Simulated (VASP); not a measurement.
# H22WC40 in VASP: single point with r2SCAN

Aim: the single point of H22WC40 with r2SCAN.

All numbers are computed with VASP 6.6.1; they aren't measurements. Logs are shortened: lines on timing, memory, paths and dates and some standing lists are left out, and cuts for length are marked.

### 1 The cell of the first run

The cell holds a slab with vacuum, 63 atoms: a = 5.049 Å, b = 10.097 Å, c = 16.196 Å, α = 90.00°, β = 90.00°, γ = 90.00°.

### 2 Single point, r2SCAN

Contents of POSCAR:

```
H22WC40
1.0
    5.0487420000      0.0000000000      0.0000000000
    0.0000000000     10.0974850000      0.0000000000
    0.0000000000      0.0000000000     16.1955610000
H C W
22 40 1
Direct
    0.4277869616      0.0000000000      0.0617453140
    0.0722132365      0.0000000000      0.0617453140
    0.9277869616      0.0000000000      0.0617453140
    0.5722132365      0.0000000000      0.0617453140
    0.4277869616      0.2499999752      0.0617453140
    0.0722132365      0.2499999752      0.0617453140
    0.9277869616      0.2499999752      0.0617453140
    0.5722132365      0.2499999752      0.0617453140
    0.4277869616      0.4999999505      0.0617453140
    0.0722132365      0.4999999505      0.0617453140
    0.9277869616      0.4999999505      0.0617453140
    0.5722132365      0.4999999505      0.0617453140
    0.4277869616      0.7500000248      0.0617453140
    0.0722132365      0.7500000248      0.0617453140
    0.9277869616      0.7500000248      0.0617453140
    0.5722132365      0.7500000248      0.0617453140
    0.2515280044      0.2539077800      0.3777895684
    0.7487940560      0.2541598230      0.3778592171
    0.2497319134      0.5022610086      0.3788121325
    0.7502884877      0.5022358538      0.3787799632
    0.2460145517      0.7472140835      0.3791855064
    0.7538297659      0.7471049474      0.3790882576
    0.2500000990      0.0000000000      0.1009350649
    0.7500000990      0.0000000000      0.1009350649
    0.2500000990      0.2499999752      0.1009350649
    0.7500000990      0.2499999752      0.1009350649
    0.2500000990      0.4999999505      0.1009350649
    0.7500000990      0.4999999505      0.1009350649
    0.2500000990      0.7500000248      0.1009350649
    0.7500000990      0.7500000248      0.1009350649
    0.2500000990      0.1250000371      0.1560427576
    0.7500000990      0.1250000371      0.1560427576
    0.2500000990      0.3750000124      0.1560427576
    0.7500000990      0.3750000124      0.1560427576
    0.2500000990      0.6249999876      0.1560427576
    0.7500000990      0.6249999876      0.1560427576
    0.2500000990      0.8749999629      0.1560427576
    0.7500000990      0.8749999629      0.1560427576
    0.0000017826      0.1268060314      0.2072088766
    0.5000835852      0.1250469795      0.2073854064
    0.0000305026      0.3756063020      0.2147185269
    0.5000968558      0.3754715159      0.2146870368
    0.0000162417      0.6248631219      0.2067094187
    0.4999520673      0.6249347238      0.2068146945
    0.0000168359      0.8742887957      0.2144409817
    0.4999990097      0.8745724307      0.2159721420
    0.0000909137      0.0067920873      0.2659116902
    0.4998623419      0.0073221203      0.2691596173
    0.0002305525      0.2432845407      0.2661886180
    0.5001915329      0.2429150427      0.2659261386
    0.0000158455      0.5085084058      0.2664934546
    0.5000140629      0.5084121442      0.2665385904
   -0.0000277297      0.7411261319      0.2664961714
    0.5000093092      0.7410506676      0.2669012206
    0.2517708372      0.0479070779      0.3183737198
    0.7481261669      0.0475837300      0.3182825837
    0.2514362984      0.2103048432      0.3161584832
    0.7493232968      0.2103149448      0.3162906799
    0.2499394899      0.5437108349      0.3165280906
    0.7500551623      0.5436913251      0.3164919079
    0.2499818767      0.7055481637      0.3165314249
    0.7500088141      0.7053758436      0.3165454411
    0.9993340915      0.9880394970      0.4062045767
```

Contents of INCAR.step1:

```
PREC = Accurate
ENCUT = 520
ISMEAR = 0
SIGMA = 0.05
LREAL = Auto
LASPH = T
NELM = 100
NBANDS = 135
GGA = PE
ALGO = Normal
EDIFF = 1E-4
LWAVE = T
LCHARG = F
```

Contents of INCAR.step2:

```
PREC = Accurate
ENCUT = 520
EDIFF = 1E-6
ISMEAR = 0
SIGMA = 0.05
LREAL = Auto
LASPH = T
NELM = 100
ALGO = Normal
ISIF = 2
LWAVE = F
LCHARG = T
METAGGA = R2SCAN
LMIXTAU = T
LELF = T
LVHAR = T
NBANDS = 135
ISTART = 1
```

Contents of KPOINTS:

```
regular mesh
0
Gamma
  2 1 1
```

Potentials or basis: VASP PAW PBE potentials, release 64 (H, C, W_sv).

Run with:

```bash
cat potpaw_PBE.64/H/POTCAR potpaw_PBE.64/C/POTCAR potpaw_PBE.64/W_sv/POTCAR > POTCAR
cp INCAR.step1 INCAR
mpirun -np 1 vasp_std > vasp.out
cp INCAR.step2 INCAR
mpirun -np 1 vasp_std > vasp.out
```

OUTCAR:

```text
PREC = Accurate
   ENCUT = 520
   EDIFF = 1E-6
   ISMEAR = 0
   LREAL = Auto
   LASPH = T
   NELM = 100
   ISIF = 2
   METAGGA = R2SCAN
   ISTART = 1

 ion  position               nearest neighbor table
   1  0.428  0.000  0.062-   4 0.73  23 1.10
   2  0.072  0.000  0.062-   3 0.73  23 1.10
   3  0.928  0.000  0.062-   2 0.73  24 1.10
   4  0.572  0.000  0.062-   1 0.73  24 1.10
   5  0.428  0.250  0.062-   8 0.73  25 1.10
   6  0.072  0.250  0.062-   7 0.73  25 1.10
[... 8 lines left out ...]
  15  0.928  0.750  0.062-  14 0.73  30 1.10
  16  0.572  0.750  0.062-  13 0.73  30 1.10
  17  0.252  0.254  0.378-  57 1.09
[... 27 lines left out ...]
  45  0.000  0.874  0.214-  47 1.58  37 1.58  38 1.58  53 1.59
  46  0.500  0.875  0.216-  54 1.58  37 1.59  38 1.59  48 1.59
  47  0.000  0.007  0.266-  39 1.54  45 1.58  56 1.58  55 1.58  63 2.28
  48  0.500  0.007  0.269-  56 1.54  55 1.54  40 1.55  46 1.59
  49  0.000  0.243  0.266-  39 1.52  58 1.54  57 1.54  41 1.57
  50  0.500  0.243  0.266-  40 1.52  57 1.53  58 1.53  42 1.57
  51  0.000  0.509  0.266-  43 1.52  60 1.54  59 1.54  41 1.58
  52  0.500  0.508  0.267-  44 1.52  60 1.54  59 1.54  42 1.58
  53  1.000  0.741  0.266-  43 1.52  61 1.54  62 1.54  45 1.59
  54  0.500  0.741  0.267-  44 1.52  61 1.54  62 1.54  46 1.58
  55  0.252  0.048  0.318-  48 1.54  47 1.58  57 1.64  63 2.00
  56  0.748  0.048  0.318-  48 1.54  47 1.58  58 1.64  63 2.00
  57  0.251  0.210  0.316-  17 1.09  50 1.53  49 1.54  55 1.64
  58  0.749  0.210  0.316-  18 1.09  50 1.53  49 1.54  56 1.64
  59  0.250  0.544  0.317-  19 1.09  51 1.54  52 1.54  61 1.63
  60  0.750  0.544  0.316-  20 1.09  51 1.54  52 1.54  62 1.63
  61  0.250  0.706  0.317-  21 1.10  54 1.54  53 1.54  59 1.63
  62  0.750  0.705  0.317-  22 1.10  54 1.54  53 1.54  60 1.63
  63  0.999  0.988  0.406-  56 2.00  55 2.00  47 2.28

  LATTYP: Found a simple orthorhombic cell.
 ALAT       =     5.0487420000
 B/A-ratio  =     2.0000001981
 C/A-ratio  =     3.2078408839

  Lattice vectors:

 A1 = (   5.0487420000,   0.0000000000,   0.0000000000)
 A2 = (   0.0000000000,  10.0974850000,   0.0000000000)
 A3 = (   0.0000000000,   0.0000000000,  16.1955610000)

Analysis of symmetry for initial positions (statically):
=====================================================================
 Subroutine PRICEL returns:
 Original cell was already a primitive cell.

 Routine SETGRP: Setting up the symmetry group for a
 simple orthorhombic supercell.

 Subroutine GETGRP returns: Found  1 space group operations
 (whereof  1 operations were pure point group operations)
 out of a pool of  8 trial point group operations.

The static configuration has the point symmetry C_1 .

Analysis of symmetry for dynamics (positions and initial velocities):
=====================================================================
 Subroutine PRICEL returns:
 Original cell was already a primitive cell.

 Routine SETGRP: Setting up the symmetry group for a
 simple orthorhombic supercell.

 Subroutine GETGRP returns: Found  1 space group operations
 (whereof  1 operations were pure point group operations)
 out of a pool of  8 trial point group operations.

The dynamic configuration has the point symmetry C_1 .

 Subroutine INISYM returns: Found  1 space group operations
 (whereof  1 operations are pure point group operations),
 and found     1 'primitive' translations

----------------------------------------------------------------------------------------

                                     Primitive cell

  volume of cell :     825.6432

  direct lattice vectors                    reciprocal lattice vectors
     5.048742000  0.000000000  0.000000000     0.198069143  0.000000000  0.000000000
     0.000000000 10.097485000  0.000000000     0.000000000  0.099034562  0.000000000
[... 148 lines left out ...]
     0.000000000  0.099034562  0.000000000     0.000000000  1.000000000  0.000000000
     0.000000000  0.000000000  0.061745314     0.000000000  0.000000000  1.000000000

  Length of vectors
     0.099034571  0.099034562  0.061745314

  Shift w.r.t. Gamma in fractional coordinates (k-lattice)
     0.000000000  0.000000000  0.000000000

 Subroutine IBZKPT returns following result:
 ===========================================

 Found      2 irreducible k-points:

 Following reciprocal coordinates:
            Coordinates               Weight
  0.000000  0.000000  0.000000      1.000000
  0.500000  0.000000  0.000000      1.000000
   k-points           NKPTS =      2   k-points in BZ     NKDIM =      2   number of bands    NBANDS=    135
   number of dos      NEDOS =    301   number of ions     NIONS =     63
   total plane-waves  NPLWV = 384000
   dimension x,y,z NGX =    40 NGY =   80 NGZ =  120
   dimension x,y,z NGXF=    80 NGYF=  160 NGZF=  240
   ions per type =              22  40   1
   NGX,Y,Z   is equivalent  to a cutoff of  13.17, 13.17, 12.32 a.u.
   NGXF,Y,Z  is equivalent  to a cutoff of  26.34, 26.34, 24.64 a.u.
 SYSTEM =  unknown system
   PREC   = accura    normal or accurate (medium, high low for compatibility)
   ISTART =      1    job   : 0-new  1-cont  2-samecut
   ICHARG =      0    charge: 1-file 2-atom 10-const
   ISPIN  =      1    spin polarized calculation?
   LNONCOLLINEAR =      F non collinear calculations
   LSORBIT =      F    spin-orbit coupling
   LASPH  =      T    aspherical Exc in radial PAW
   ENCUT  =  520.0 eV  38.22 Ry    6.18 a.u.   9.39 18.77 30.11*2*pi/ulx,y,z
   NELM   =    100;   NELMIN=  2; NELMDL=  0     # of ELM steps
   EDIFF  = 0.1E-05   stopping-criterion for ELM
   LREAL  =      T    real-space projection
   EDIFFG = 0.1E-04   stopping-criterion for IOM
   NSW    =      0    number of steps for IOM
   IBRION =     -1    ionic relax: 0-MD 1-quasi-New 2-CG
   NFREE  =      0    steps in history (QN), initial steepest desc. (CG)
   ISIF   =      2    stress and relaxation
   ISYM   =      2    0-nonsym 1-usesym 2-fastsym
   POTIM  = 0.5000    time-step for ionic-motion
   TEBEG  =    0.0;   TEEND  =   0.0 temperature during run
   PSTRESS=    0.0 pullay stress
   NELECT =     196.0000    total number of electrons
   NUPDOWN=      -1.0000    fix difference up-down
   EMIN   =  10.00;   EMAX   =-10.00  energy-range for DOS
   EFERMI =   0.00;   METHOD = LEGACY
   ISMEAR =     0;   SIGMA  =   0.05  broadening in eV -4-tet -1-fermi 0-gaus
   EFERMI_NEDOS =   21; number of points for ismear=-14 and -15
   IALGO  =     38    algorithm
   IMIX   =      4    mixing-type and parameters
     AMIX     =   0.40;   BMIX     =  1.00
     AMIX_MAG =   1.60;   BMIX_MAG =  1.00
  volume/ion in A,a.u.               =      13.11        88.44
  Fermi-wavevector in a.u.,A,eV,Ry     =   1.013669  1.915556 13.980317  1.027524
  Thomas-Fermi vector in A             =   2.146851
   LORBIT       =      0    0 simple, 1 ext, 2 COOP (PROOUT), +10 PAW based schemes
   METAGGA = R2SCAN    functional components
   LHFCALC =     F    Hartree Fock is set to
   AEXX    =    0.0000 exact exchange contribution
   IVDW    =     0    specifies the selected vdW correction
   LEPSILON=     F    determine dielectric tensor
   LRPA    =     F    only Hartree local field effects (RPA)
 non-spin polarized calculation
 Gauss-broadening in eV      SIGMA  =   0.05
  energy-cutoff  :      520.00
  volume of cell :      825.64
 maximum number of plane-waves:     22291
 NGX is ok and might be reduce to    40

 number of electron     196.0000012 magnetization

 Free energy of the ion-electron system (eV)
  ---------------------------------------------------
  ext. energy  EPLUGINS =         0.00000000
  ---------------------------------------------------
  free energy    TOTEN  =      -485.56800263 eV

  energy without entropy =     -485.56758464  energy(sigma->0) =     -485.56779364

 E-fermi :   1.4926     XC(G=0):  -5.9614

 val. band max:        1.3900094043   @ k =   0.5000   0.0000   0.0000
 cond. band min:       1.5952425920   @ k =   0.5000   0.0000   0.0000
 fundamental gap:      0.2052331877
 Fermi energy:         1.4926252088

 k-point     1 :       0.0000    0.0000    0.0000
  band No.  band energies     occupation
      1     -74.9357      2.00000
      2     -38.8857      2.00000
      3     -38.7150      2.00000
      4     -38.0815      2.00000
      5     -21.2616      2.00000
      6     -20.6170      2.00000
[... 102 lines left out ...]
    109       5.2202      0.00000
    110       5.2681      0.00000

 k-point     2 :       0.5000    0.0000    0.0000
  band No.  band energies     occupation
      1     -74.9357      2.00000
      2     -38.8863      2.00000
      3     -38.7149      2.00000
      4     -38.0814      2.00000
      5     -20.1031      2.00000
      6     -20.0413      2.00000
[... 102 lines left out ...]
    109       5.7309      0.00000
    110       5.7331      0.00000
 [bands above 110 left out]

------------------------ aborting loop because EDIFF is reached ----------------------------------------

  FORCE on cell =-STRESS in cart. coord.  units (eV):
  Direction    XX          YY          ZZ          XY          YZ          ZX
  --------------------------------------------------------------------------------------
  -------------------------------------------------------------------------------------
  Total      142.7747548    -16.8811594    -10.4296362      0.0729461     -0.0030239     -0.0529660
  in kB      277.0573108    -32.7582326    -20.2389208      0.1415534     -0.0058680     -0.1027815
  external PRESSURE =      74.6867191 kB  Pullay stress =       0.0000000 kB

 VOLUME and BASIS-vectors are now :
 -----------------------------------------------------------------------------
  energy-cutoff  :      520.00
  volume of cell :      825.64
      direct lattice vectors                 reciprocal lattice vectors
     5.048742000  0.000000000  0.000000000     0.198069143  0.000000000  0.000000000
     0.000000000 10.097485000  0.000000000     0.000000000  0.099034562  0.000000000
     0.000000000  0.000000000 16.195561000     0.000000000  0.000000000  0.061745314

 POSITION                                       TOTAL-FORCE (eV/Angst)
 -----------------------------------------------------------------------------------
      2.15979      0.00000      1.00000        -9.133324     -0.034922      0.227909
      0.36459      0.00000      1.00000         9.132552     -0.051697      0.216651
      4.68416      0.00000      1.00000        -9.132837     -0.052192      0.216193
      2.88896      0.00000      1.00000         9.133352     -0.034577      0.228182
      2.15979      2.52437      1.00000        -9.136274      0.034120      0.223834
      0.36459      2.52437      1.00000         9.117183      0.030145      0.221841
[... 55 lines left out ...]
      3.78660      7.12252      5.12663        -0.009016     -0.020169     -0.010914
      5.04538      9.97671      6.57871         0.010390     -0.014657      0.100239
 -----------------------------------------------------------------------------------
    total drift:                               -0.004313      0.009363      0.045658

  FREE ENERGIE OF THE ION-ELECTRON SYSTEM (eV)
  ---------------------------------------------------
  free  energy   TOTEN  =      -485.5680026330 eV

  energy  without entropy=     -485.5675846405  energy(sigma->0) =     -485.56779364
```

Wall time 49 min (1 thread of Oxide Virtual Turin-like, shared host); peak memory 0.92 GiB.

What came out:

* Free energy: -485.5680 eV
* Largest force: 9.148 eV/Å
* Band gap on the k mesh: 0.21 eV

Forces in eV/Å, atoms in the order of the input:
```
H   -9.133 -0.035  0.228
H    9.133 -0.052  0.217
H   -9.133 -0.052  0.216
H    9.133 -0.035  0.228
H   -9.136  0.034  0.224
H    9.117  0.030  0.222
H   -9.117  0.030  0.222
H    9.136  0.034  0.224
H   -9.145 -0.047  0.222
H    9.133 -0.047  0.219
H   -9.133 -0.046  0.219
H    9.145 -0.047  0.222
H   -9.133  0.047  0.215
H    9.132  0.061  0.225
H   -9.132  0.061  0.225
H    9.133  0.047  0.215
H    0.006  0.032  0.059
H    0.001  0.025  0.061
H    0.000 -0.028  0.059
H    0.000 -0.029  0.058
H    0.001  0.014  0.031
H    0.004  0.021  0.054
C   -0.013 -0.119  0.870
C    0.015 -0.121  0.868
C    0.035  0.143  0.854
C   -0.035  0.144  0.854
C    0.019 -0.124  0.726
C   -0.017 -0.123  0.725
C    0.063  0.124  0.800
C   -0.062  0.124  0.802
C    0.064 -0.143 -2.853
C   -0.052 -0.146 -2.856
C   -0.016  0.134  0.285
C    0.028  0.141  0.283
C    0.005 -0.029 -3.106
C   -0.010 -0.028 -3.101
C    0.074 -0.009  0.418
C   -0.072 -0.001  0.421
C    0.009 -0.003 -0.016
C   -0.008  0.007 -0.034
C    0.001  0.002  0.020
C   -0.003 -0.002  0.018
C    0.000  0.002 -0.017
C    0.008  0.001 -0.015
C    0.003 -0.002  0.014
C   -0.003  0.016  0.011
C   -0.009 -0.023 -0.011
C    0.010 -0.034  0.005
C   -0.004  0.048  0.018
C    0.012  0.043  0.014
C    0.002 -0.047  0.010
C   -0.003 -0.044  0.009
C    0.002  0.049  0.007
C    0.001  0.042  0.006
C    0.022 -0.013  0.012
C   -0.036  0.002 -0.008
C   -0.027 -0.004  0.007
C   -0.013  0.002 -0.011
C   -0.001  0.018 -0.003
C    0.002  0.014  0.003
C   -0.005 -0.024  0.018
C   -0.009 -0.020 -0.011
W    0.010 -0.015  0.100
```

Caveat: the k points lie up to 0.62 Å⁻¹ apart; there is no dipole correction, which matters where the two faces differ; the PAW data sets were made with another functional, which shifts forces and pressure a little; spin-orbit coupling is left out, which moves the levels of the heavy elements.
